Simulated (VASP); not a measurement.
# TaS2 (r.b) in VASP: single point with PBEsol+D4

Aim: the single point of TaS2 (r.b) with PBEsol+D4.

Everything below comes from runs of VASP 6.6.1. Logs are shortened: lines on timing, memory, paths and dates and some standing lists are left out, and cuts for length are marked.

### 1 The cell of the first run

The cell holds a slab with vacuum, 3 atoms: a = 3.268 Å, b = 3.268 Å, c = 24.680 Å, α = 90.00°, β = 90.00°, γ = 120.00°.

### 2 Single point, PBEsol+D4

Input file INCAR:

```
SYSTEM = TaS2
  PREC = Accurate
  ENCUT = 400
  EDIFF = 1E-6
  ISMEAR = 0
  SIGMA = 0.04
  LREAL = .FALSE.
  LASPH = .TRUE.
  NELM = 120
  ALGO = Normal
  ISIF = 2
  LWAVE = .FALSE.
  LCHARG = .TRUE.
  LDIPOL = .TRUE.
  IDIPOL = 3
  DIPOL = 0.5 0.5 0.625
  GGA = PS
  IVDW = 13
  LELF = .TRUE.
  LVHAR = .TRUE.
  LVACPOTAV = .TRUE.
  NBANDS = 18
  GGA_COMPAT = .FALSE.
  NELMDL = -8
```

Input file KPOINTS:

```
regular mesh
0
G
  12 12 1
  0 0 0
```

Input file POSCAR:

```
TaS2
1.0
    3.2678454679      0.0000000000      0.0000000000
   -1.6339227340      2.8300371909      0.0000000000
    0.0000000000      0.0000000000     24.6800000000
S Ta
2 1
Direct
    0.0000000000      0.0000000000      0.5616933450
    0.0000000000      0.0000000000      0.6885653408
    0.3333333333      0.6666666667      0.6249097482
```

Potentials or basis: VASP PAW PBE potentials, release 64 (S, Ta_pv).

Started as:

```bash
> cat potpaw_PBE.64/S/POTCAR potpaw_PBE.64/Ta_pv/POTCAR > POTCAR
> mpirun -np 1 vasp_std > vasp.out
```

OUTCAR:

```text
SYSTEM = TaS2
   PREC = Accurate
   ENCUT = 400
   EDIFF = 1E-6
   ISMEAR = 0
   LREAL = .FALSE.
   LASPH = .TRUE.
   NELM = 120
   ISIF = 2
   GGA = PS
   IVDW = 13
   NELMDL = -8

 ion  position               nearest neighbor table
   1  0.000  0.000  0.562-   3 2.45   3 2.45   3 2.45
   2  0.000  0.000  0.689-   3 2.46   3 2.46   3 2.46
   3  0.333  0.667  0.625-   1 2.45   1 2.45   1 2.45   2 2.46   2 2.46   2 2.46

  LATTYP: Found a hexagonal cell.
 ALAT       =     3.2678454679
 C/A-ratio  =     7.5523767089

  Lattice vectors:

 A1 = (   3.2678454679,   0.0000000000,   0.0000000000)
 A2 = (  -1.6339227340,   2.8300371909,   0.0000000000)
 A3 = (   0.0000000000,   0.0000000000,  24.6800000000)

Analysis of symmetry for initial positions (statically):
=====================================================================
 Subroutine PRICEL returns:
 Original cell was already a primitive cell.

 Routine SETGRP: Setting up the symmetry group for a
 hexagonal supercell.

 Subroutine GETGRP returns: Found  6 space group operations
 (whereof  6 operations were pure point group operations)
 out of a pool of 24 trial point group operations.

The static configuration has the point symmetry C_3v.

Analysis of symmetry for dynamics (positions and initial velocities):
=====================================================================
 Subroutine PRICEL returns:
 Original cell was already a primitive cell.

 Routine SETGRP: Setting up the symmetry group for a
 hexagonal supercell.

 Subroutine GETGRP returns: Found  6 space group operations
 (whereof  6 operations were pure point group operations)
 out of a pool of 24 trial point group operations.

The dynamic configuration has the point symmetry C_3v.

 Subroutine INISYM returns: Found  6 space group operations
 (whereof  6 operations are pure point group operations),
 and found     1 'primitive' translations

----------------------------------------------------------------------------------------

                                     Primitive cell

  volume of cell :     228.2437

  direct lattice vectors                    reciprocal lattice vectors
     3.267845468  0.000000000  0.000000000     0.306012022  0.176676123  0.000000000
    -1.633922734  2.830037191  0.000000000     0.000000000  0.353352247  0.000000000
     0.000000000  0.000000000 24.680000000     0.000000000  0.000000000  0.040518639

  length of vectors
     3.267845468  3.267845468 24.680000000     0.353352247  0.353352247  0.040518639

  position of ions in fractional coordinates (direct lattice)
     0.000000000  0.000000000  0.561693345
     0.000000000  0.000000000  0.688565341
     0.333333333  0.666666667  0.624909748

  ion indices of the primitive-cell ions
   primitive index   ion index
                 1           1
                 2           2
                 3           3

----------------------------------------------------------------------------------------

 KPOINTS: regular mesh

Automatic generation of k-mesh.
 Grid dimensions read from file:
 generate k-points for:   12   12    1

 Generating k-lattice:

  Cartesian coordinates                     Fractional coordinates (reciprocal lattice)
     0.025501002  0.014723010  0.000000000     0.083333333 -0.000000000  0.000000000
     0.000000000  0.029446021  0.000000000     0.000000000  0.083333333  0.000000000
     0.000000000  0.000000000  0.040518639     0.000000000  0.000000000  1.000000000

  Length of vectors
     0.029446021  0.029446021  0.040518639

  Shift w.r.t. Gamma in fractional coordinates (k-lattice)
     0.000000000  0.000000000  0.000000000

 Subroutine IBZKPT returns following result:
 ===========================================

 Found     19 irreducible k-points:

 Following reciprocal coordinates:
            Coordinates               Weight
  0.000000  0.000000  0.000000      1.000000
  0.083333  0.000000  0.000000      6.000000
  0.166667  0.000000  0.000000      6.000000
  0.250000  0.000000  0.000000      6.000000
  0.333333  0.000000  0.000000      6.000000
  0.416667  0.000000  0.000000      6.000000
[... 11 lines left out ...]
  0.333333  0.250000  0.000000     12.000000
  0.333333  0.333333  0.000000      2.000000
   k-points           NKPTS =     19   k-points in BZ     NKDIM =     19   number of bands    NBANDS=     18
   number of dos      NEDOS =    301   number of ions     NIONS =      3
   total plane-waves  NPLWV =  93312
   dimension x,y,z NGX =    24 NGY =   24 NGZ =  162
   dimension x,y,z NGXF=    48 NGYF=   48 NGZF=  324
   ions per type =               2   1
   NGX,Y,Z   is equivalent  to a cutoff of  12.21, 12.21, 10.91 a.u.
   NGXF,Y,Z  is equivalent  to a cutoff of  24.42, 24.42, 21.82 a.u.
 SYSTEM =  TaS2
   PREC   = accura    normal or accurate (medium, high low for compatibility)
   ISTART =      0    job   : 0-new  1-cont  2-samecut
   ICHARG =      2    charge: 1-file 2-atom 10-const
   ISPIN  =      1    spin polarized calculation?
   LNONCOLLINEAR =      F non collinear calculations
   LSORBIT =      F    spin-orbit coupling
   LASPH  =      T    aspherical Exc in radial PAW
   ENCUT  =  400.0 eV  29.40 Ry    5.42 a.u.   5.33  5.33 40.25*2*pi/ulx,y,z
   NELM   =    120;   NELMIN=  2; NELMDL= -8     # of ELM steps
   EDIFF  = 0.1E-05   stopping-criterion for ELM
   LREAL  =      F    real-space projection
   EDIFFG = 0.1E-04   stopping-criterion for IOM
   NSW    =      0    number of steps for IOM
   IBRION =     -1    ionic relax: 0-MD 1-quasi-New 2-CG
   NFREE  =      0    steps in history (QN), initial steepest desc. (CG)
   ISIF   =      2    stress and relaxation
   ISYM   =      2    0-nonsym 1-usesym 2-fastsym
   POTIM  = 0.5000    time-step for ionic-motion
   TEBEG  =    0.0;   TEEND  =   0.0 temperature during run
   PSTRESS=    0.0 pullay stress
   NELECT =      23.0000    total number of electrons
   NUPDOWN=      -1.0000    fix difference up-down
   EMIN   =  10.00;   EMAX   =-10.00  energy-range for DOS
   EFERMI =   0.00;   METHOD = LEGACY
   ISMEAR =     0;   SIGMA  =   0.04  broadening in eV -4-tet -1-fermi 0-gaus
   EFERMI_NEDOS =   21; number of points for ismear=-14 and -15
   IALGO  =     38    algorithm
   IMIX   =      4    mixing-type and parameters
     AMIX     =   0.40;   BMIX     =  1.00
     AMIX_MAG =   1.60;   BMIX_MAG =  1.00
  volume/ion in A,a.u.               =      76.08       513.42
  Fermi-wavevector in a.u.,A,eV,Ry     =   0.761818  1.439627  7.896366  0.580367
  Thomas-Fermi vector in A             =   1.861142
   LORBIT       =      0    0 simple, 1 ext, 2 COOP (PROOUT), +10 PAW based schemes
   GGA     = PS    functional components
   LHFCALC =     F    Hartree Fock is set to
   AEXX    =    0.0000 exact exchange contribution
   IVDW    =    13    specifies the selected vdW correction
   LEPSILON=     F    determine dielectric tensor
   LRPA    =     F    only Hartree local field effects (RPA)
 non-spin polarized calculation
 Gauss-broadening in eV      SIGMA  =   0.04
  energy-cutoff  :      400.00
  volume of cell :      228.24
 maximum number of plane-waves:      4197
 NGX is ok and might be reduce to    24
   NGX = 11   NGY = 11   NGZ = 81

 dipolmoment           0.000000      0.000000     -0.000001 electrons x Angstroem

 number of electron      23.0000000 magnetization

 dipolmoment           0.000000      0.000000      0.001321 electrons x Angstroem

 Free energy of the ion-electron system (eV)
  ---------------------------------------------------
  ext. energy  EPLUGINS =         0.00000000
  ---------------------------------------------------
  free energy    TOTEN  =       -24.58717886 eV

  energy without entropy =      -24.58586029  energy(sigma->0) =      -24.58651957

 E-fermi :  -3.2893     XC(G=0):  -3.0411

 val. band max:       -3.2951567964   @ k =   0.2500   0.0000   0.0000
 cond. band min:      -3.1929882590   @ k =   0.3333   0.1667   0.0000
 fundamental gap:      0.1021685374
 Fermi energy:        -3.2893173573

 k-point     1 :       0.0000    0.0000    0.0000
  band No.  band energies     occupation
      1     -37.5979      2.00000
      2     -37.4372      2.00000
      3     -37.4372      2.00000
      4     -17.4254      2.00000
      5     -15.7930      2.00000
      6      -9.0267      2.00000
[... 10 lines left out ...]
     17       1.6647      0.00000
     18       2.4255      0.00000

 k-point     2 :       0.0833    0.0000    0.0000
  band No.  band energies     occupation
      1     -37.5930      2.00000
      2     -37.4630      2.00000
      3     -37.4430      2.00000
      4     -17.3177      2.00000
      5     -15.7602      2.00000
      6      -8.8974      2.00000
[... 10 lines left out ...]
     17       2.1134      0.00000
     18       2.5601      0.00000

 k-point     3 :       0.1667    0.0000    0.0000
  band No.  band energies     occupation
      1     -37.5796      2.00000
      2     -37.5328      2.00000
      3     -37.4590      2.00000
      4     -17.0128      2.00000
      5     -15.6673      2.00000
      6      -8.5473      2.00000
[... 10 lines left out ...]
     17       2.7862      0.00000
     18       2.9421      0.00000

 k-point     4 :       0.2500    0.0000    0.0000
  band No.  band energies     occupation
      1     -37.6266      2.00000
      2     -37.5613      2.00000
      3     -37.4807      2.00000
      4     -16.5653      2.00000
      5     -15.5318      2.00000
      6      -8.1864      2.00000
[... 270 lines left out ...]
      4     -15.5177      2.00000
      5     -15.1991      2.00000
      6      -8.4013      2.00000
[... 10 lines left out ...]
     17       4.0270      0.00000
     18       4.9920      0.00000

 k-point    18 :       0.3333    0.2500    0.0000
  band No.  band energies     occupation
      1     -37.7457      2.00000
      2     -37.6317      2.00000
      3     -37.5177      2.00000
      4     -15.2967      2.00000
      5     -15.1231      2.00000
      6      -8.3607      2.00000
[... 10 lines left out ...]
     17       3.5787      0.00000
     18       4.8294      0.00000

 k-point    19 :       0.3333    0.3333    0.0000
  band No.  band energies     occupation
      1     -37.7180      2.00000
      2     -37.6750      2.00000
      3     -37.5152      2.00000
      4     -15.2169      2.00000
      5     -15.0901      2.00000
      6      -8.3923      2.00000
[... 10 lines left out ...]
     17       3.8864      0.00000
     18       4.2013      0.00000

------------------------ aborting loop because EDIFF is reached ----------------------------------------

  DFT-D4 for vdW energy calculation

  Edisp (eV):   -0.37372

  FORCE on cell =-STRESS in cart. coord.  units (eV):
  Direction    XX          YY          ZZ          XY          YZ          ZX
  --------------------------------------------------------------------------------------
  -------------------------------------------------------------------------------------
  Total       0.55556     0.55556     0.00792    -0.00000     0.00000     0.00000
  in kB       3.89980     3.89980     0.05556    -0.00000     0.00000     0.00000
  external pressure =        2.62 kB  Pullay stress =        0.00 kB

 VOLUME and BASIS-vectors are now :
 -----------------------------------------------------------------------------
  energy-cutoff  :      400.00
  volume of cell :      228.24
      direct lattice vectors                 reciprocal lattice vectors
     3.267845468  0.000000000  0.000000000     0.306012022  0.176676123  0.000000000
    -1.633922734  2.830037191  0.000000000     0.000000000  0.353352247  0.000000000
     0.000000000  0.000000000 24.680000000     0.000000000  0.000000000  0.040518639

 POSITION                                       TOTAL-FORCE (eV/Angst)
 -----------------------------------------------------------------------------------
      0.00000      0.00000     13.86259        -0.000000      0.000000     -0.076265
      0.00000      0.00000     16.99379         0.000000     -0.000000     -0.057446
     -0.00000      1.88669     15.42277        -0.000000     -0.000000      0.133711
 -----------------------------------------------------------------------------------
    total drift:                               -0.000000     -0.000000     -0.000279

  FREE ENERGIE OF THE ION-ELECTRON SYSTEM (eV)
  ---------------------------------------------------
  free  energy   TOTEN  =       -24.9608967224 eV

  energy  without entropy=      -24.9595781485  energy(sigma->0) =      -24.96023744

 vacuum level on the upper side and lower side of the slab         2.669         2.643
```

Wall time 2.8 min (1 thread of Intel Xeon 8259CL, shared host); peak memory 0.3 GiB.

What came out:

- Free energy: -24.9609 eV
- Largest force: 0.134 eV/Å
- Dispersion energy per atom: -0.125 eV

Forces in eV/Å, atoms in the order of the input:
```
S    0.000  0.000 -0.076
S    0.000  0.000 -0.057
Ta   0.000  0.000  0.134
```

Caveat: the PAW data sets were made with another functional, which shifts forces and pressure a little; spin-orbit coupling is left out, which moves the levels of the heavy elements.
